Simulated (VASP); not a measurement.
# InGa3As4 (P-43m) in VASP: further runs, part 2 of 2

VASP 6.6.1. Earlier steps stand in the parts before.

## (4) Single point, PBE, non-collinear spin, zero start, spin-orbit coupling

File INCAR:

```
SYSTEM = InGa3As4
PREC = Accurate ; ENCUT = 500
EDIFF = 1E-6 ; ISMEAR = -1
SIGMA = 0.02 ; LREAL = .False.
LASPH = .True. ; NELM = 200
ALGO = Normal ; ISIF = 2
LWAVE = .False. ; LCHARG = .True.
LNONCOLLINEAR = .True. ; MAGMOM = 0 0 0 0 0 0 0 0 0 0 0 0 0 0 0 0 0 0 0 0 0 0 0 0
LORBIT = 11 ; LSORBIT = .True.
GGA_COMPAT = .False. ; LORBMOM = .True.
GGA = PE ; LVHAR = .True.
NBANDS = 90
```

File KPOINTS:

```
regular mesh
0
Gamma
  4 4 4
  0 0 0
```

File POSCAR:

```
InGa3As4
1.0
    5.7792007558      0.0000000000      0.0000000000
    0.0000000000      5.7792007558      0.0000000000
    0.0000000000      0.0000000000      5.7792007558
Ga As In
3 4 1
Direct
    0.5000000000      0.0000000000      0.0000000000
    0.0000000000      0.5000000000      0.0000000000
    0.0000000000      0.0000000000      0.5000000000
    0.7595397503      0.2404602497      0.2404602497
    0.2404602497      0.7595397503      0.2404602497
    0.2404602497      0.2404602497      0.7595397503
    0.7595397503      0.7595397503      0.7595397503
    0.5000000000      0.5000000000      0.5000000000
```

Potentials or basis: VASP PAW PBE potentials, release 64 (Ga_d, As, In_d).

On the command line:

```console
> cat potpaw_PBE.64/Ga_d/POTCAR potpaw_PBE.64/As/POTCAR potpaw_PBE.64/In_d/POTCAR > POTCAR
> mpirun -np 1 vasp_ncl > vasp.out
```

OUTCAR:

```text
SYSTEM = InGa3As4
   PREC = Accurate
   ENCUT = 500
   EDIFF = 1E-6
   ISMEAR = -1
   LREAL = .False.
   LASPH = .True.
   NELM = 200
   ISIF = 2
   LNONCOLLINEAR = .True.
   LORBIT = 11
   LSORBIT = .True.
   GGA = PE

 ion  position               nearest neighbor table
   1  0.500  0.000  0.000-   4 2.47   5 2.47   6 2.47   7 2.47
   2  0.000  0.500  0.000-   4 2.47   5 2.47   6 2.47   7 2.47
   3  0.000  0.000  0.500-   4 2.47   5 2.47   6 2.47   7 2.47
   4  0.760  0.240  0.240-   1 2.47   2 2.47   3 2.47   8 2.60
   5  0.240  0.760  0.240-   1 2.47   2 2.47   3 2.47   8 2.60
   6  0.240  0.240  0.760-   1 2.47   2 2.47   3 2.47   8 2.60
   7  0.760  0.760  0.760-   1 2.47   2 2.47   3 2.47   8 2.60
   8  0.500  0.500  0.500-   4 2.60   5 2.60   6 2.60   7 2.60

  LATTYP: Found a simple cubic cell.
 ALAT       =     5.7792007558

  Lattice vectors:
[... 1414 lines left out ...]
    8        0.851   0.780   9.888  11.520
--------------------------------------------------
tot          8.356   9.398  39.971  57.724

 magnetization (x)

# of ion       s       p       d       tot
------------------------------------------
    1        0.000   0.000   0.000   0.000
    2       -0.000  -0.000   0.000  -0.000
    3       -0.000   0.000   0.000  -0.000
    4        0.000  -0.000   0.000  -0.000
    5       -0.000   0.000  -0.000   0.000
    6        0.000  -0.000   0.000  -0.000
    7       -0.000   0.000  -0.000  -0.000
    8        0.000   0.000  -0.000  -0.000
--------------------------------------------------
tot         -0.000  -0.000   0.000  -0.000

 magnetization (y)

# of ion       s       p       d       tot
------------------------------------------
    1        0.000   0.000  -0.000   0.000
    2        0.000  -0.000   0.000  -0.000
    3        0.000   0.000  -0.000   0.000
    4        0.000   0.000  -0.000   0.000
    5        0.000  -0.000   0.000  -0.000
    6        0.000  -0.000  -0.000  -0.000
    7        0.000   0.000  -0.000   0.000
    8        0.000   0.000   0.000   0.000
--------------------------------------------------
tot          0.000  -0.000  -0.000   0.000

 magnetization (z)

# of ion       s       p       d       tot
------------------------------------------
    1        0.000  -0.000   0.000   0.000
    2        0.000  -0.000  -0.000  -0.000
    3        0.000   0.000   0.000   0.000
    4        0.000  -0.000   0.000  -0.000
    5        0.000   0.000  -0.000   0.000
    6        0.000   0.000  -0.000   0.000
    7       -0.000   0.000  -0.000   0.000
    8       -0.000   0.000  -0.000  -0.000
--------------------------------------------------
tot          0.000  -0.000  -0.000   0.000
```

OSZICAR:

```text
N       E                     dE             d eps       ncg     rms          rms(c)
DAV:   1     0.760242450247E+03    0.76024E+03   -0.29894E+04  2136   0.209E+03
DAV:   2     0.135599622739E+03   -0.62464E+03   -0.59611E+03  2020   0.618E+02
DAV:   3    -0.182766046370E+02   -0.15388E+03   -0.14487E+03  2372   0.226E+02
DAV:   4    -0.323431593273E+02   -0.14067E+02   -0.13775E+02  2390   0.660E+01
DAV:   5    -0.331489843906E+02   -0.80583E+00   -0.80066E+00  2724   0.168E+01    0.784E+00
DAV:   6    -0.324833181059E+02    0.66567E+00   -0.13181E+00  2770   0.125E+01    0.377E+00
DAV:   7    -0.324142611377E+02    0.69057E-01   -0.71463E-01  2854   0.436E+00    0.138E+00
DAV:   8    -0.324160561615E+02   -0.17950E-02   -0.78053E-02  2390   0.258E+00    0.885E-01
DAV:   9    -0.324196089634E+02   -0.35528E-02   -0.13975E-02  2918   0.653E-01    0.380E-01
DAV:  10    -0.324194555780E+02    0.15339E-03   -0.18643E-03  2710   0.514E-01    0.279E-01
DAV:  11    -0.324199212442E+02   -0.46567E-03   -0.87835E-04  2380   0.172E-01    0.412E-02
DAV:  12    -0.324199590112E+02   -0.37767E-04   -0.17277E-04  3216   0.582E-02    0.181E-02
DAV:  13    -0.324199635992E+02   -0.45880E-05   -0.11869E-05  2196   0.231E-02    0.437E-03
DAV:  14    -0.324199645694E+02   -0.97019E-06   -0.11204E-06  1898   0.693E-03
   1 F= -.32419965E+02 E0= -.32419369E+02  d E =-.119167E-02  mag=    -0.0000    -0.0000     0.0000
```

Wall time 12 min (1 thread of Oxide Virtual Turin-like, shared host); peak memory 0.67 GiB.

Results:

```
Free energy                                           : -32.4200 eV
Pressure                                              : 2.7 GPa
Net moment                                            : 0.00 μB per cell
Valence electrons inside the program's atomic spheres : Ga 11.64; As 2.82; In 11.52
```

Forces in eV/Å, atoms in the order of the input:
```
Ga   0.000  0.000  0.000
Ga   0.000  0.000  0.000
Ga   0.000  0.000  0.000
As  -0.002  0.002  0.002
As   0.002 -0.002  0.002
As   0.002  0.002 -0.002
As  -0.002 -0.002 -0.002
In   0.000  0.000  0.000
```

Moments on the atoms (μB; x, y, z):
```
Ga  0.00 0.00 0.00
Ga  0.00 0.00 0.00
Ga  0.00 0.00 0.00
As  0.00 0.00 0.00
As  0.00 0.00 0.00
As  0.00 0.00 0.00
As  0.00 0.00 0.00
In  0.00 0.00 0.00
```

## (5) Summary

```tsv
level	potentials or basis	spin	cutoff (eV)	gap on the mesh (eV)	pressure (GPa)
r2SCAN	VASP PAW PBE potentials, release 64 (Ga_d, As_d, In_d)	off	560	0.53	0.0
PBE	VASP PAW PBE potentials, release 64 (Ga_d, As_d, In_d)	off	510	0.11	2.6
PBE	VASP PAW PBE potentials, release 64 (Ga_d, As, In_d)	non-collinear, zero start, SOC	500	-	2.7
```

Alike in all rows: task single point; cell as given; k mesh 4 × 4 × 4; smearing fermi-dirac 0.02 eV.

Caveats: semilocal functionals underestimate gaps, and a narrow one can read as zero (at least some runs); spin-orbit coupling is left out, which moves the levels of the heavy elements (at least some runs); the PAW data sets were made with another functional, which shifts forces and pressure a little (at least some runs).

Absolute energies hang on the potentials; compare differences alone.
